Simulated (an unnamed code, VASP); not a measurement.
## SbAs in VASP and in the unnamed code

```
As Sb
1.0
     3.83000    0.00000    0.00000
    -1.91500    3.31688    0.00000
     0.00000    0.00000   28.00000
As Sb
1 1
Direct
  0.33333 0.66667 0.52907
  0.66667 0.33333 0.47093
```

Alike in both runs: task single point; functional PBE; dispersion D3(BJ); k mesh 9 × 9 × 1; occupations gaussian, width 0.02 eV; no spin polarisation.

|  | VASP | unnamed code |
| --- | --- | --- |
| version | VASP 6.6.1 | unnamed code |
| potentials or method | VASP PAW PBE potentials, release 64 (As, Sb), cutoff 400 eV | scalar-relativistic, plane waves, PAW |
| valence electrons in the cell | 10 | 30 |

The unnamed code gave:

| Property | Result |
| --- | --- |
| gap on the k mesh at the Fermi level (eV) | 1.01 |
| least direct gap on the mesh (eV) | 1.66 |
| rms of the force components (eV/Å) | 0.640 |

**Question.** Which values does VASP return?

**Answer.** gap on the k mesh at the Fermi level (eV): 1.01; least direct gap on the mesh (eV): 1.65; rms of the force components (eV/Å): 0.610.

Atom by atom the forces differ by 0.030 eV/Å (rms over components). VASP's potentials hold 10 valence electrons a cell and the unnamed code's 30, so a difference there can come from the potentials and not from the codes.

Spin-orbit coupling is off throughout.

How long it took:

|  | VASP | unnamed code |
| --- | --- | --- |
| wall time | not given | 7.3 s |
| run on | 1 core | 1 thread |
| processor | Intel Xeon 6975P-C (Granite Rapids) | Intel Xeon Platinum 8375C (Ice Lake) |
| launch command | `mpirun -np 1 vasp_std > vasp.out` | `dft run input.yaml --threads 1 --pin off --max-ram 3072MiB --backend cpu --events-out ev --progress --plain --runs-dir out` |

Each run was timed once on a shared host, so it is rough. A time includes anything else that the run computed. The unnamed code was a development build.
